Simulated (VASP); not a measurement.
Write the native input for VASP 6.6.1 that does the following.

* Task: single point
* Functional: PBE
* Potentials or basis: VASP PAW PBE potentials, release 64 (Te, Cd)
* Cutoff: 520 eV
* k mesh: 5 × 5 × 5
* Occupations: fermi-dirac, width 0.01 eV
* Spin: non-collinear spin, zero start, spin-orbit coupling
* Starting moments: [[0.0, 0.0, 0.0], [0.0, 0.0, 0.0]] μB
* Dipole correction: no
* Further INCAR settings: ALGO = Normal; EDIFF = 1e-07; NBANDS = 30

The structure of CdTe lies in POSCAR:

```
CdTe
1.0
    0.0196620000      3.1399690000      3.1704350000
    3.2548010000     -0.0870170000      3.2771130000
    3.1668850000      3.1587320000      0.0008990000
Te Cd
1 1
Direct
    0.7500000000      0.7500000000      0.7500000000
    0.0000000000      0.0000000000      0.0000000000
```

This cell differs from its parent crystal: the cell strained at random.

One way to write it, as run:

INCAR

```
PREC     = Accurate       # precision mode
ENCUT    = 520            # plane-wave cutoff, eV
EDIFF    = 1E-7           # SCF threshold, eV
ISMEAR   = -1             # smearing method
SIGMA    = 0.01           # smearing width, eV
LREAL    = F              # projectors in reciprocal space
LASPH    = T              # aspherical terms in the spheres
NELM     = 150            # most SCF steps
ALGO     = Normal         # electronic algorithm
ISIF     = 2              # what is computed and relaxed
LWAVE    = F              # write WAVECAR
LCHARG   = F              # write CHGCAR
MAGMOM   = 0 0 0 0 0 0    # initial moments
LORBIT   = 11             # projections on sites
LSORBIT  = T              # spin-orbit coupling
GGA_COMPAT= F            
LORBMOM  = T            
GGA      = PE             # functional
NBANDS   = 30             # bands
```

KPOINTS

```
regular mesh
0
Gamma
  5 5 5
```

Potentials or basis: VASP PAW PBE potentials, release 64 (Te, Cd).

Launch:

```console
$ cat potpaw_PBE.64/Te/POTCAR potpaw_PBE.64/Cd/POTCAR > POTCAR
$ mpirun -np 1 vasp_ncl > vasp.out
```

Results of the run:

- Pressure: 4.7 GPa
- Largest force: 0.361 eV/Å
- Net moment: 0.00 μB per cell
- Valence electrons inside the program's atomic spheres: Te 3.46; Cd 10.35

Caveat: the cell differs from its parent crystal (the cell strained at random).

It took 9.9 min on 1 thread of Intel(R) Xeon(R) Platinum 8259CL CPU @ 2.50GHz (Skylake/Cascade Lake), on a shared host, peak memory 0.62 GiB.
